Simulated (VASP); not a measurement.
# BiTe (Fm-3m) in VASP: further runs

The runs below take BiTe through single point, with PBE0, PBEsol, r2SCAN.

Everything below comes from runs of VASP 6.6.1. Logs are shortened: lines on timing, memory, paths and dates and some standing lists are left out, and cuts for length are marked.

## (1) The cell of the first run

Symmetry: Fm-3m, No. 225, cubic system. Conventional cell: a = 6.470 Å, b = 6.470 Å, c = 6.470 Å, α = 90.00°, β = 90.00°, γ = 90.00°. Within 4.3 Å of Bi (site symmetry m-3m) lie 6 Te at 3.23 Å. Within 4.3 Å of Te (site symmetry m-3m) lie 6 Bi at 3.23 Å.

## (2) Single point, PBE0

The input, POSCAR:

```
BiTe
1.0
    0.0000000000      3.2350000000      3.2350000000
    3.2350000000      0.0000000000      3.2350000000
    3.2350000000      3.2350000000      0.0000000000
Bi Te
1 1
Direct
    0.0000000000      0.0000000000      0.0000000000
    0.5000000000      0.5000000000      0.5000000000
```

The input, INCAR.step1:

```
  PREC = Accurate
  ENCUT = 520
  EDIFF = 1E-5
  ISMEAR = -1
  SIGMA = 0.05
  LREAL = False
  LASPH = True
  NELM = 100
  ALGO = Normal
  ISIF = 2
  LWAVE = True
  LCHARG = False
  NBANDS = 18
  GGA = PE
  KPAR = 4
```

The input, INCAR.step2:

```
  PREC = Accurate
  ENCUT = 520
  EDIFF = 1E-7
  ISMEAR = -1
  SIGMA = 0.05
  LREAL = False
  LASPH = True
  NELM = 100
  ALGO = Normal
  ISIF = 2
  LWAVE = False
  LCHARG = False
  GGA = PE
  LHFCALC = True
  AEXX = 0.25
  PRECFOCK = Normal
  NBANDS = 18
  ISTART = 1
  KPAR = 4
```

The input, KPOINTS:

```
regular mesh
0
Gamma
  6 6 6
```

Potentials or basis: VASP PAW PBE potentials, release 64 (Bi_d, Te).

Command:

```bash
cat potpaw_PBE.64/Bi_d/POTCAR potpaw_PBE.64/Te/POTCAR > POTCAR
cp INCAR.step1 INCAR
mpirun -np 4 vasp_std > vasp.out
cp INCAR.step2 INCAR
mpirun -np 4 vasp_std > vasp.out
```

OUTCAR:

```text
PREC = Accurate
   ENCUT = 520
   EDIFF = 1E-7
   ISMEAR = -1
   LREAL = False
   LASPH = True
   NELM = 100
   ISIF = 2
   GGA = PE
   LHFCALC = True
   AEXX = 0.25
   PRECFOCK = Normal
   ISTART = 1

 ion  position               nearest neighbor table
   1  0.000  0.000  0.000-   2 3.23   2 3.23   2 3.23   2 3.23   2 3.23   2 3.23
   2  0.500  0.500  0.500-   1 3.23   1 3.23   1 3.23   1 3.23   1 3.23   1 3.23

  LATTYP: Found a face centered cubic cell.
 ALAT       =     6.4700000000

  Lattice vectors:

 A1 = (   0.0000000000,   3.2350000000,   3.2350000000)
 A2 = (   3.2350000000,   0.0000000000,   3.2350000000)
 A3 = (   3.2350000000,   3.2350000000,   0.0000000000)

Analysis of symmetry for initial positions (statically):
=====================================================================
 Subroutine PRICEL returns:
 Original cell was already a primitive cell.

 Routine SETGRP: Setting up the symmetry group for a
 face centered cubic supercell.

 Subroutine GETGRP returns: Found 48 space group operations
 (whereof 48 operations were pure point group operations)
 out of a pool of 48 trial point group operations.

The static configuration has the point symmetry O_h .

Analysis of symmetry for dynamics (positions and initial velocities):
=====================================================================
 Subroutine PRICEL returns:
 Original cell was already a primitive cell.

 Routine SETGRP: Setting up the symmetry group for a
 face centered cubic supercell.

 Subroutine GETGRP returns: Found 48 space group operations
 (whereof 48 operations were pure point group operations)
 out of a pool of 48 trial point group operations.

The dynamic configuration has the point symmetry O_h .

 Subroutine INISYM returns: Found 48 space group operations
 (whereof 48 operations are pure point group operations),
 and found     1 'primitive' translations

----------------------------------------------------------------------------------------

                                     Primitive cell

  volume of cell :      67.7100

  direct lattice vectors                    reciprocal lattice vectors
     0.000000000  3.235000000  3.235000000    -0.154559505  0.154559505  0.154559505
     3.235000000  0.000000000  3.235000000     0.154559505 -0.154559505  0.154559505
     3.235000000  3.235000000  0.000000000     0.154559505  0.154559505 -0.154559505

  length of vectors
     4.574980874  4.574980874  4.574980874     0.267704916  0.267704916  0.267704916

  position of ions in fractional coordinates (direct lattice)
     0.000000000  0.000000000  0.000000000
     0.500000000  0.500000000  0.500000000

  ion indices of the primitive-cell ions
   primitive index   ion index
                 1           1
                 2           2

----------------------------------------------------------------------------------------

 KPOINTS: regular mesh

Automatic generation of k-mesh.
 Grid dimensions read from file:
 generate k-points for:    6    6    6

 Generating k-lattice:

  Cartesian coordinates                     Fractional coordinates (reciprocal lattice)
    -0.025759918  0.025759918  0.025759918     0.166666667  0.000000000  0.000000000
     0.025759918 -0.025759918  0.025759918     0.000000000  0.166666667  0.000000000
     0.025759918  0.025759918 -0.025759918     0.000000000  0.000000000  0.166666667

  Length of vectors
     0.044617486  0.044617486  0.044617486

  Shift w.r.t. Gamma in fractional coordinates (k-lattice)
     0.000000000  0.000000000  0.000000000

 Subroutine IBZKPT returns following result:
 ===========================================

 Found     16 irreducible k-points:

 Following reciprocal coordinates:
            Coordinates               Weight
  0.000000  0.000000  0.000000      1.000000
  0.166667  0.000000  0.000000      8.000000
  0.333333  0.000000  0.000000      8.000000
  0.500000  0.000000  0.000000      4.000000
  0.166667  0.166667  0.000000      6.000000
  0.333333  0.166667  0.000000     24.000000
[... 8 lines left out ...]
 -0.333333  0.333333  0.166667     24.000000
 -0.333333  0.500000  0.166667     12.000000
   k-points           NKPTS =     16   k-points in BZ     NKDIM =    216   number of bands    NBANDS=     18
   number of dos      NEDOS =    301   number of ions     NIONS =      2
   total plane-waves  NPLWV =  46656
   dimension x,y,z NGX =    36 NGY =   36 NGZ =   36
   dimension x,y,z NGXF=    72 NGYF=   72 NGZF=   72
   ions per type =               1   1
   NGX,Y,Z   is equivalent  to a cutoff of  13.08, 13.08, 13.08 a.u.
   NGXF,Y,Z  is equivalent  to a cutoff of  26.16, 26.16, 26.16 a.u.
 SYSTEM =  unknown system
   PREC   = accura    normal or accurate (medium, high low for compatibility)
   ISTART =      1    job   : 0-new  1-cont  2-samecut
   ICHARG =      0    charge: 1-file 2-atom 10-const
   ISPIN  =      1    spin polarized calculation?
   LNONCOLLINEAR =      F non collinear calculations
   LSORBIT =      F    spin-orbit coupling
   LASPH  =      T    aspherical Exc in radial PAW
   ENCUT  =  520.0 eV  38.22 Ry    6.18 a.u.   8.51  8.51  8.51*2*pi/ulx,y,z
   NELM   =    100;   NELMIN=  2; NELMDL=  0     # of ELM steps
   EDIFF  = 0.1E-06   stopping-criterion for ELM
   LREAL  =      F    real-space projection
   EDIFFG = 0.1E-05   stopping-criterion for IOM
   NSW    =      0    number of steps for IOM
   IBRION =     -1    ionic relax: 0-MD 1-quasi-New 2-CG
   NFREE  =      0    steps in history (QN), initial steepest desc. (CG)
   ISIF   =      2    stress and relaxation
   ISYM   =      3    0-nonsym 1-usesym 2-fastsym
   POTIM  = 0.5000    time-step for ionic-motion
   TEBEG  =    0.0;   TEEND  =   0.0 temperature during run
   PSTRESS=    0.0 pullay stress
   NELECT =      21.0000    total number of electrons
   NUPDOWN=      -1.0000    fix difference up-down
   EMIN   =  10.00;   EMAX   =-10.00  energy-range for DOS
   EFERMI =   0.00;   METHOD = LEGACY
   ISMEAR =    -1;   SIGMA  =   0.05  broadening in eV -4-tet -1-fermi 0-gaus
   EFERMI_NEDOS =   21; number of points for ismear=-14 and -15
   IALGO  =     38    algorithm
   IMIX   =      1    mixing-type and parameters
     AMIX     =   0.40;   BMIX     =  1.00
     AMIX_MAG =   1.60;   BMIX_MAG =  1.00
[... 28 lines left out ...]
  ---------------------------------------------------
  ext. energy  EPLUGINS =         0.00000000
  ---------------------------------------------------
  free energy    TOTEN  =        -9.59005066 eV

  energy without entropy =       -9.58637202  energy(sigma->0) =       -9.58821134

 E-fermi :   6.3813     XC(G=0):  -7.4910

 val. band max:        6.2793540426   @ k =   0.3333   0.0000   0.0000
 cond. band min:       6.6936342252   @ k =  -0.1667   0.1667   0.0000
 fundamental gap:      0.4142801825
 Fermi energy:         6.3813272212

 k-point     1 :       0.0000    0.0000    0.0000
  band No.  band energies     occupation
      1     -19.2656      2.00000
      2     -19.2656      2.00000
      3     -19.2552      2.00000
      4     -19.2552      2.00000
      5     -19.2552      2.00000
      6      -8.8942      2.00000
[... 10 lines left out ...]
     17      13.3434      0.00000
     18      13.9241      0.00000

 k-point     2 :       0.1667    0.0000    0.0000
  band No.  band energies     occupation
      1     -19.2667      2.00000
      2     -19.2667      2.00000
      3     -19.2547      2.00000
      4     -19.2536      2.00000
      5     -19.2536      2.00000
      6      -8.6175      2.00000
[... 10 lines left out ...]
     17      14.9828      0.00000
     18      15.4651      0.00000

 k-point     3 :       0.3333    0.0000    0.0000
  band No.  band energies     occupation
      1     -19.2695      2.00000
      2     -19.2695      2.00000
      3     -19.2539      2.00000
      4     -19.2501      2.00000
      5     -19.2501      2.00000
      6      -7.8106      2.00000
[... 10 lines left out ...]
     17      17.0627      0.00000
     18      18.2183      0.00000

 k-point     4 :       0.5000    0.0000    0.0000
  band No.  band energies     occupation
      1     -19.2709      2.00000
      2     -19.2709      2.00000
      3     -19.2535      2.00000
      4     -19.2482      2.00000
      5     -19.2482      2.00000
      6      -6.7458      2.00000
[... 10 lines left out ...]
     17      15.7681      0.00000
     18      16.7981      0.00000

 k-point     5 :       0.1667    0.1667    0.0000
  band No.  band energies     occupation
      1     -19.2695      2.00000
      2     -19.2645      2.00000
      3     -19.2560      2.00000
      4     -19.2524      2.00000
      5     -19.2524      2.00000
      6      -8.5304      2.00000
[... 10 lines left out ...]
     17      13.9269      0.00000
     18      14.3465      0.00000

 k-point     6 :       0.3333    0.1667    0.0000
  band No.  band energies     occupation
      1     -19.2727      2.00000
      2     -19.2654      2.00000
      3     -19.2555      2.00000
      4     -19.2500      2.00000
      5     -19.2492      2.00000
      6      -7.9220      2.00000
[... 10 lines left out ...]
     17      15.6981      0.00000
     18      16.0700      0.00000

 k-point     7 :       0.5000    0.1667    0.0000
  band No.  band energies     occupation
      1     -19.2734      2.00000
      2     -19.2682      2.00000
      3     -19.2532      2.00000
      4     -19.2490      2.00000
      5     -19.2473      2.00000
      6      -6.8971      2.00000
[... 10 lines left out ...]
     17      16.3453      0.00000
     18      17.1990      0.00000

 k-point     8 :      -0.3333    0.1667    0.0000
  band No.  band energies     occupation
      1     -19.2709      2.00000
      2     -19.2698      2.00000
      3     -19.2524      2.00000
      4     -19.2493      2.00000
      5     -19.2491      2.00000
      6      -7.2401      2.00000
[... 10 lines left out ...]
     17      16.5422      0.00000
     18      17.0440      0.00000
[... 61 lines left out ...]
     17      17.2030      0.00000
     18      17.4549      0.00000

 k-point    12 :      -0.3333    0.3333    0.0000
  band No.  band energies     occupation
      1     -19.2754      2.00000
      2     -19.2667      2.00000
      3     -19.2528      2.00000
      4     -19.2484      2.00000
      5     -19.2466      2.00000
      6      -6.4530      2.00000
[... 10 lines left out ...]
     17      16.5341      0.00000
     18      19.6711      0.00000

 k-point    13 :       0.5000    0.5000    0.0000
  band No.  band energies     occupation
      1     -19.2819      2.00000
      2     -19.2610      2.00000
      3     -19.2587      2.00000
      4     -19.2438      2.00000
      5     -19.2438      2.00000
      6      -6.8990      2.00000
[... 10 lines left out ...]
     17      17.2041      0.00000
     18      18.2793      0.00000

 k-point    14 :       0.5000    0.3333    0.1667
  band No.  band energies     occupation
      1     -19.2750      2.00000
      2     -19.2659      2.00000
      3     -19.2547      2.00000
      4     -19.2486      2.00000
      5     -19.2469      2.00000
      6      -7.2311      2.00000
[... 10 lines left out ...]
     17      15.7825      0.00000
     18      17.4065      0.00000

 k-point    15 :      -0.3333    0.3333    0.1667
  band No.  band energies     occupation
      1     -19.2752      2.00000
      2     -19.2669      2.00000
      3     -19.2517      2.00000
      4     -19.2508      2.00000
      5     -19.2454      2.00000
      6      -6.4485      2.00000
[... 10 lines left out ...]
     17      16.8796      0.00000
     18      18.1095      0.00000

 k-point    16 :      -0.3333    0.5000    0.1667
  band No.  band energies     occupation
      1     -19.2783      2.00000
      2     -19.2643      2.00000
      3     -19.2553      2.00000
      4     -19.2478      2.00000
      5     -19.2438      2.00000
      6      -6.5698      2.00000
[... 10 lines left out ...]
     17      17.7125      0.00000
     18      18.0977      0.00000

------------------------ aborting loop because EDIFF is reached ----------------------------------------

  FORCE on cell =-STRESS in cart. coord.  units (eV):
  Direction    XX          YY          ZZ          XY          YZ          ZX
  --------------------------------------------------------------------------------------
  -------------------------------------------------------------------------------------
  Total       -0.3798714     -0.3798714     -0.3798714      0.0000000      0.0000000     -0.0000000
  in kB       -8.9886474     -8.9886474     -8.9886474      0.0000000      0.0000000     -0.0000000
  external PRESSURE =      -8.9886474 kB  Pullay stress =       0.0000000 kB

 VOLUME and BASIS-vectors are now :
 -----------------------------------------------------------------------------
  energy-cutoff  :      520.00
  volume of cell :       67.71
      direct lattice vectors                 reciprocal lattice vectors
     0.000000000  3.235000000  3.235000000    -0.154559505  0.154559505  0.154559505
     3.235000000  0.000000000  3.235000000     0.154559505 -0.154559505  0.154559505
     3.235000000  3.235000000  0.000000000     0.154559505  0.154559505 -0.154559505

 POSITION                                       TOTAL-FORCE (eV/Angst)
 -----------------------------------------------------------------------------------
      0.00000      0.00000      0.00000        -0.000000     -0.000000      0.000000
      3.23500      3.23500      3.23500         0.000000      0.000000     -0.000000
 -----------------------------------------------------------------------------------
    total drift:                                0.000000      0.000000      0.000000

  FREE ENERGIE OF THE ION-ELECTRON SYSTEM (eV)
  ---------------------------------------------------
  free  energy   TOTEN  =        -9.5900506581 eV

  energy  without entropy=       -9.5863720214  energy(sigma->0) =       -9.58821134
```

It took 58 min on 4 MPI ranks of Intel Xeon Platinum 8259CL at 2.50GHz (Skylake/Cascade Lake), shared host; peak memory 0.25 GiB.

What came out:

```
Free energy            : -9.5901 eV
Pressure               : -0.9 GPa
Band gap on the k mesh : zero (an odd number of electrons rules out a gap without spin polarisation)
```

Caveat: the PAW data sets were made with another functional, which shifts forces and pressure a little; spin-orbit coupling is left out, which moves the levels of the heavy elements; an odd number of electrons without spin polarisation forces a metal; a magnetic or distorted state may lie lower.

## (3) Single point, PBEsol (36.56 Å³/atom)

This run uses another cell than the first one, of 36.56 Å³/atom.

The input, INCAR:

```
PREC = Accurate
ENCUT = 500
EDIFF = 1E-6
ISMEAR = -1
SIGMA = 0.025
LREAL = F
LASPH = T
NELM = 120
ALGO = Normal
ISIF = 2
LWAVE = F
LCHARG = F
GGA = PS
NBANDS = 18
GGA_COMPAT = F
```

The input, KPOINTS:

```
Automatic mesh
0
Gamma
  7 7 7
```

The input, POSCAR:

```
BiTe
1.0
    0.0000000000      3.3190633125      3.3190633125
    3.3190633125      0.0000000000      3.3190633125
    3.3190633125      3.3190633125      0.0000000000
Bi Te
1 1
Direct
    0.0000000000      0.0000000000      0.0000000000
    0.5000000000      0.5000000000      0.5000000000
```

Potentials or basis: VASP PAW PBE potentials, release 64 (Bi_d, Te).

Command:

```bash
cat potpaw_PBE.64/Bi_d/POTCAR potpaw_PBE.64/Te/POTCAR > POTCAR
mpirun -np 1 vasp_std > vasp.out
```

Run time: 23 s. Hardware: 1 thread of Intel Xeon 8481C, shared host; peak memory 0.21 GiB.

It converged, with:

| Item | Value |
| --- | --- |
| Free energy | -7.8456 eV |
| Pressure | -4.5 GPa |
| Band gap on the k mesh | zero (an odd number of electrons rules out a gap without spin polarisation) |

Levels at points of the mesh, in eV from the Fermi level:
| k point | band 7 | band 8 | band 9 | band 10 | band 11 | band 12 | band 13 | band 14 |
| --- | --- | --- | --- | --- | --- | --- | --- | --- |
| (0.00, 0.00, 0.00) | -8.42 | -2.34 | -2.34 | -2.34 | 1.97 | 1.97 | 1.97 | 4.74 |

Caveat: the cell stands under tension; the PAW data sets were made with another functional, which shifts forces and pressure a little; spin-orbit coupling is left out, which moves the levels of the heavy elements; an odd number of electrons without spin polarisation forces a metal; a magnetic or distorted state may lie lower.

## (4) Single point, r2SCAN, collinear spin (36.56 Å³/atom)

This run uses another cell than the first one, of 36.56 Å³/atom.

POSCAR is that of step 3.

The input, INCAR.step1:

```
PREC = Accurate
ENCUT = 550
ISMEAR = -1
SIGMA = 0.01
LREAL = F
LASPH = T
NELM = 200
ISPIN = 2
MAGMOM = 0.5 0
NBANDS = 22
GGA = PE
ALGO = Normal
EDIFF = 1E-5
LWAVE = T
LCHARG = F
GGA_COMPAT = F
```

The input, INCAR.step2:

```
PREC = Accurate
ENCUT = 550
EDIFF = 1E-6
ISMEAR = -1
SIGMA = 0.01
LREAL = F
LASPH = T
NELM = 200
ALGO = Normal
ISIF = 2
LWAVE = F
LCHARG = F
ISPIN = 2
MAGMOM = 0.5 0
LORBIT = 11
METAGGA = R2SCAN
LMIXTAU = T
NBANDS = 22
ISTART = 1
GGA_COMPAT = F
```

KPOINTS is that of step 3.

Command:

```bash
cat potpaw_PBE.64/Bi_d/POTCAR potpaw_PBE.64/Te/POTCAR > POTCAR
cp INCAR.step1 INCAR
mpirun -np 1 vasp_std > vasp.out
cp INCAR.step2 INCAR
mpirun -np 1 vasp_std > vasp.out
```

Wall time 4.2 min (1 thread of Intel Xeon 8481C, shared host); peak memory 0.28 GiB.

Results (log left out):

```yaml
Free_energy: -83.9486 eV
Pressure: -3.3 GPa
Net_moment: 0.00 μB per cell
Valence_electrons_inside_the_program's_atomic_spheres: Bi 12.62; Te 3.33
```

Levels at points of the mesh, in eV from the Fermi level:
Spin up:
```
           k point  band 6  band 7  band 8  band 9  band 10  band 11  band 12  band 13  band 14  band 15
(0.00, 0.00, 0.00)  -13.65   -8.63   -2.62   -2.62    -2.62     2.04     2.04     2.04     5.10     5.10
```
Spin down:
```
           k point  band 8  band 9  band 10  band 11  band 12  band 13
(0.00, 0.00, 0.00)   -2.62   -2.62    -2.62     2.04     2.04     2.04
```

Caveat: the cell stands under tension; the PAW data sets were made with another functional, which shifts forces and pressure a little; spin-orbit coupling is left out, which moves the levels of the heavy elements.

## (5) Overview

| level | spin | cell | k mesh | cutoff (eV) | smearing | grid for exact exchange (PRECFOCK) | share of exact exchange | gap on the mesh (eV) | pressure (GPa) |
| --- | --- | --- | --- | --- | --- | --- | --- | --- | --- |
| PBE0 | off | a = 4.575 Å, angles 60.0°, 2 atoms | 6 × 6 × 6 | 520 | fermi-dirac 0.05 eV | Normal | 0.25 | none | -0.9 |
| PBEsol | off | a = 4.694 Å, angles 60.0°, 2 atoms | 7 × 7 × 7 | 500 | fermi-dirac 0.025 eV | - | - | none | -4.5 |
| r2SCAN | collinear | a = 4.694 Å, angles 60.0°, 2 atoms | 7 × 7 × 7 | 550 | fermi-dirac 0.01 eV | - | - | none | -3.3 |

Alike in all rows: task single point; potentials or basis VASP PAW PBE potentials, release 64 (Bi_d, Te).

Caveats: the PAW data sets were made with another functional, which shifts forces and pressure a little; spin-orbit coupling is left out, which moves the levels of the heavy elements; an odd number of electrons without spin polarisation forces a metal (at least some runs); a magnetic or distorted state may lie lower (at least some runs); the cell stands under tension (at least some runs).

Total energies depend on the potentials used, so only differences within one code and one set of settings carry meaning.

The gap in the log of VASP goes by the Fermi energy; the results here count the filled bands.